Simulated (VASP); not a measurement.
A run of VASP 6.6.1:

Contents of INCAR:

```
SYSTEM = C
  ALGO = Normal
  DIPOL = 0.5 0.5 0.631
  EDIFF = 1E-6
  ENCUT = 520
  GGA = PS
  GGA_COMPAT = .False.
  IDIPOL = 3
  ISIF = 2
  ISMEAR = 0
  LASPH = .True.
  LCHARG = .True.
  LDIPOL = .True.
  LELF = .True.
  LREAL = .False.
  LVACPOTAV = .True.
  LVHAR = .True.
  LWAVE = .False.
  NBANDS = 41
  NELM = 120
  NELMDL = -8
  PREC = Accurate
  SIGMA = 0.04
```

The input KPOINTS:

```
k-points
0
Gamma
  6 6 1
  0 0 0
```

The input POSCAR:

```
C
1.0
    6.1467210059      2.1292866165      0.0000000000
   -4.9173768048      4.2585732329      0.0000000000
    0.0000000000      0.0000000000     22.1884903969
C
14
Direct
    0.2159776755      0.1436592305      0.6357805158
    0.3563407695      0.5723184450      0.6357805158
    0.5000000000      0.0000000000      0.6270104102
    0.6425289230      0.4293632671      0.6280908759
    0.7868343441      0.8574710770      0.6280908759
    0.9276815550      0.2840223245      0.6357805158
    0.0706367329      0.7131656559      0.6280908759
    0.2619362318      0.9538539661      0.6300616958
    0.4039720032      0.3809134491      0.6331921932
    0.5461460339      0.8080822657      0.6300616958
    0.6919177343      0.2380637682      0.6300616958
    0.8333333333      0.6666666667      0.6324209823
    0.9769414459      0.0960279968      0.6331921932
    0.1190865509      0.5230585541      0.6331921932
```

Potentials or basis: VASP PAW PBE potentials, release 64 (C).

Run with:

```sh
$ cat potpaw_PBE.64/C/POTCAR > POTCAR
$ mpirun -np 1 vasp_std > vasp.out
```

Hardware: 1 thread of Oxide Virtual Turin-like Processor (shared host).

Problem. How long does it take, and how much memory?

Solution. Wall time 9.4 min on 1 thread of Oxide Virtual Turin-like Processor (shared host), peak memory 0.79 GiB. Counts: scf iterations 25, k points 8.
